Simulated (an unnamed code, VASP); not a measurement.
# SiO2: VASP beside the unnamed code

```
CELL_PARAMETERS angstrom
4.16443 0.00000 0.00000
0.00000 4.16443 0.00000
0.00000 0.00000 2.47992
ATOMIC_POSITIONS crystal
Si 0.50000 0.50000 0.50000
Si 0.00000 0.00000 0.00000
O 0.69443 0.69443 0.00000
O 0.19443 0.80557 0.50000
O 0.30557 0.30557 0.00000
O 0.80557 0.19443 0.50000
```

Alike in both runs: task single point; functional LDA; k mesh 6 × 6 × 10; occupations gaussian, width 0.05 eV; no spin polarisation.

|  | VASP | unnamed code |
| --- | --- | --- |
| version | VASP 6.6.1 | unnamed code |
| potentials or method | VASP PAW LDA potentials, release 64 (Si, O), cutoff 520 eV | scalar-relativistic, plane waves, PAW |
| valence electrons in the cell | 32 | 32 |

```csv
,VASP,unnamed code,unnamed code less VASP
gap on the k mesh at the Fermi level (eV),7.22,7.22,+0.004
least direct gap on the mesh (eV),7.22,7.22,+0.004
rms of the force components (eV/Å),0.151,0.115,-0.0355
```

LDA's correlation is that of Perdew and Zunger in VASP and of Perdew and Wang (1992) in the unnamed code. Atom by atom the forces differ by 0.035 eV/Å (rms over components).

Run times:

|  | VASP | unnamed code |
| --- | --- | --- |
| wall time | not given | 4.4 s |
| run on | 1 core | 2 threads |
| processor | Intel Xeon 6975P-C | Arm Neoverse N1 |
| launch command | `mpirun -np 1 vasp_std > vasp.out` | `dft run input.yaml --threads 2 --pin off --max-ram 4096MiB --backend cpu --events-out ev --progress --plain --runs-dir out` |

Each run was timed once on a host shared with other jobs, which can slow it. A time includes anything else that the run computed. The unnamed code was a development build. These times show the scale of the cost.
